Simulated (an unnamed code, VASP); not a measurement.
Sb: VASP beside the unnamed code

```
Sb
1.0
     2.98874    0.00000    0.00000
     0.00000    2.98874    0.00000
     0.00000    0.00000    3.98695
Sb
1
Direct
  0.00000 0.00000 0.00000
```

Alike in both runs: task relaxation of cell and atoms; functional PBE; k mesh 6 × 6 × 4; occupations gaussian, width 0.1 eV; no spin polarisation.

|  | VASP | unnamed code |
| --- | --- | --- |
| version | VASP 6.6.1 | unnamed code |
| potentials or method | VASP PAW PBE potentials, release 64 (Sb), cutoff 600 eV | scalar-relativistic, plane waves, PAW |
| valence electrons in the cell | 5 | 15 |

```tsv
	VASP	unnamed code	unnamed code less VASP
gap on the k mesh at the Fermi level, each at its own relaxed structure (eV)	none	none	-
relaxed volume (Å³/atom)	30.22	30.20	-0.019
relaxed cell length with the largest relative difference (Å)	3.032	3.031	-0.0011
```

A gap of «none» marks a metal or a gap that the smearing closes. VASP's potentials hold 5 valence electrons a cell and the unnamed code's 15, so a difference there can come from the potentials and not from the codes.

The k mesh is coarse, so the values compare programs but aren't converged. Spin-orbit coupling is off throughout. Noted on VASP's run: the volume moved by over 15 %.

Cost of the runs:

|  | VASP | unnamed code |
| --- | --- | --- |
| wall time | not given | 8 s |
| run on | 1 core | 1 thread |
| processor | Intel Xeon 8259CL | AMD EPYC 7R43 (Zen 3) |
| launch command | `mpirun -np 1 vasp_std > vasp.out` | `dft run input.yaml --threads 1 --pin off --max-ram 2560MiB --backend cpu --events-out ev --progress --plain --runs-dir out` |

Each time is that of a single run on a host shared with other jobs, which can slow it. The unnamed code's time covers its whole relaxation, of 7 steps. The unnamed code was a development build.
